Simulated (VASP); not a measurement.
A run of VASP 6.6.1:

POSCAR

```
Al4Ni3Pd
1.0
    4.1439582000      0.0000000000      0.0000000000
    0.0000000000      4.1439582000      0.0000000000
    0.0000000000      0.0000000000      5.9459083000
Al Ni Pd
4 3 1
Direct
    0.5000000000      0.0000000000      0.7391910000
    0.5000000000      0.0000000000      0.2608090000
    0.0000000000      0.5000000000      0.7391910000
    0.0000000000      0.5000000000      0.2608090000
    0.0000000000      0.0000000000      0.5000000000
    0.0000000000      0.0000000000      0.0000000000
    0.5000000000      0.5000000000      0.5000000000
    0.5000000000      0.5000000000      0.0000000000
```

INCAR.step1

```
SYSTEM = Al4Ni3Pd
PREC = Accurate
ENCUT = 520
EDIFF = 1E-6
ISMEAR = 0
SIGMA = 0.1
LREAL = .False.
LASPH = .True.
NELM = 100
ALGO = Fast
ISIF = 2
LWAVE = .False.
LCHARG = .True.
LMAXMIX = 4
GGA = PE
NBANDS = 36
```

Contents of KPOINTS.step1:

```
Automatic mesh
0
Gamma
  10 10 6
  0 0 0
```

INCAR.step2

```
SYSTEM = Al4Ni3Pd
PREC = Accurate
ENCUT = 520
EDIFF = 1E-6
ISMEAR = -5
SIGMA = 0.1
LREAL = .False.
LASPH = .True.
NELM = 100
ALGO = Fast
ISIF = 2
LWAVE = .False.
LCHARG = .False.
LMAXMIX = 4
GGA = PE
LORBIT = 11
NEDOS = 2001
ICHARG = 11
```

Contents of KPOINTS.step2:

```
Automatic mesh
0
Gamma
  15 15 9
  0 0 0
```

Potentials or basis: VASP PAW PBE potentials, release 64 (Al, Ni, Pd).

The run is started by

```sh
$ cat potpaw_PBE.64/Al/POTCAR potpaw_PBE.64/Ni/POTCAR potpaw_PBE.64/Pd/POTCAR > POTCAR
$ cp INCAR.step1 INCAR
$ cp KPOINTS.step1 KPOINTS
$ mpirun -np 1 vasp_std > vasp.out
$ cp INCAR.step2 INCAR
$ cp KPOINTS.step2 KPOINTS
$ mpirun -np 1 vasp_std > vasp.out
```

Hardware: 1 thread of Intel(R) Xeon(R) 6975P-C (Granite Rapids), with other jobs on the host.

**Question.** Estimate the wall time of this run.

**Answer.** Wall time 13 min on 1 thread of Intel(R) Xeon(R) 6975P-C (Granite Rapids), with other jobs on the host, peak memory 0.6 GiB. Counts: k points 180.
